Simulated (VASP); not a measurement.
Set up this calculation in VASP 6.6.1, as the native input.

```
Task                   : single point
Functional             : PBEsol
Potentials or basis    : VASP PAW PBE potentials, release 64 (Fe, Ga_d, P)
Cutoff                 : 600 eV
k mesh                 : 3 × 3 × 3
Occupations            : gaussian, width 0.05 eV
Spin                   : collinear spin, ferromagnetic start
Starting moments       : [3.67, 0.01, 0.01, 0.01, 0.01, 0.01, 0.01, 0.0, 0.03, 0.04, 0.03, -0.01, 0.05, 0.0, 0.0, 0.0] μB
Hubbard terms          : Fe d U = 4.0 eV
Dipole correction      : no
Further INCAR settings : ALGO = Normal; EDIFF = 1e-06; NBANDS = 88
```

The structure of Ga7FeP8 lies in POSCAR:

```
Ga7FeP8
1.0
    0.0000000000      5.4505000000      5.4505000000
    5.4505000000      0.0000000000      5.4505000000
    5.4505000000      5.4505000000      0.0000000000
Fe Ga P
1 7 8
Direct
    0.0034223365      0.0000092587      0.9999156095
    0.9994315027      0.9995427891      0.5013451251
    0.9994694136      0.5014708916      0.9993929896
    0.0014122830      0.4982643370      0.4981364064
    0.5003906376      0.0012752698      0.0012052425
    0.4991742872      0.0013415154      0.4985142042
    0.4992288192      0.4986452316      0.0011864580
    0.5006362559      0.5003563451      0.5002754985
    0.1256583890      0.1269962200      0.1268733909
    0.1248008390      0.1239273625      0.6270685314
    0.1248256761      0.6271573686      0.1237962689
    0.1254889721      0.6244861407      0.6243184980
    0.6298512762      0.1241399407      0.1240124551
    0.6245222777      0.1251892155      0.6256069512
    0.6245337680      0.6257011122      0.1250856758
    0.6256611011      0.6253735727      0.6252363154
```

One way to write it, as run:

INCAR

```
  ALGO = Normal
  EDIFF = 1E-6
  ENCUT = 600
  GGA = PS
  GGA_COMPAT = False
  ISIF = 2
  ISMEAR = 0
  ISPIN = 2
  KPAR = 4
  LASPH = True
  LCHARG = True
  LDAU = True
  LDAUJ = 0 0 0
  LDAUL = 2 -1 -1
  LDAUPRINT = 1
  LDAUTYPE = 2
  LDAUU = 4 0 0
  LMAXMIX = 4
  LORBIT = 11
  LREAL = False
  LVHAR = True
  LWAVE = False
  MAGMOM = 3.67 0.01 0.01 0.01 0.01 0.01 0.01 0 0.03 0.04 0.03 -0.01 0.05 0 0 0
  NBANDS = 88
  NELM = 200
  PREC = Accurate
  SIGMA = 0.05
```

KPOINTS

```
k-points
0
Gamma
  3 3 3
```

Potentials or basis: VASP PAW PBE potentials, release 64 (Fe, Ga_d, P).

The run is started by

```console
$ cat potpaw_PBE.64/Fe/POTCAR potpaw_PBE.64/Ga_d/POTCAR potpaw_PBE.64/P/POTCAR > POTCAR
$ mpirun -np 4 vasp_std > vasp.out
```

Results of the run:

* Pressure: -0.7 GPa
* Largest force: 0.226 eV/Å
* Net moment: 4.78 μB per cell
* Site moments: Fe +3.75; Ga +0.02, +0.03, +0.00 (each value once); P +0.08, +0.07, +0.00 (each value once) μB
* Valence electrons inside the program's atomic spheres: Fe 6.89; Ga 11.72, 11.73 (each value once); P 2.53, 2.52 (each value once)

Caveat: the PAW data sets were made with another functional, which shifts forces and pressure a little; a cell with one magnetic atom can't hold antiferromagnetic order, which such compounds often take; the U is typed as a test and isn't derived for this compound.

It took 20 min on 4 MPI ranks on Intel(R) Xeon(R) Platinum 8259CL CPU @ 2.50GHz (Skylake/Cascade Lake), with other jobs on the host, peak memory 1.3 GiB a rank.
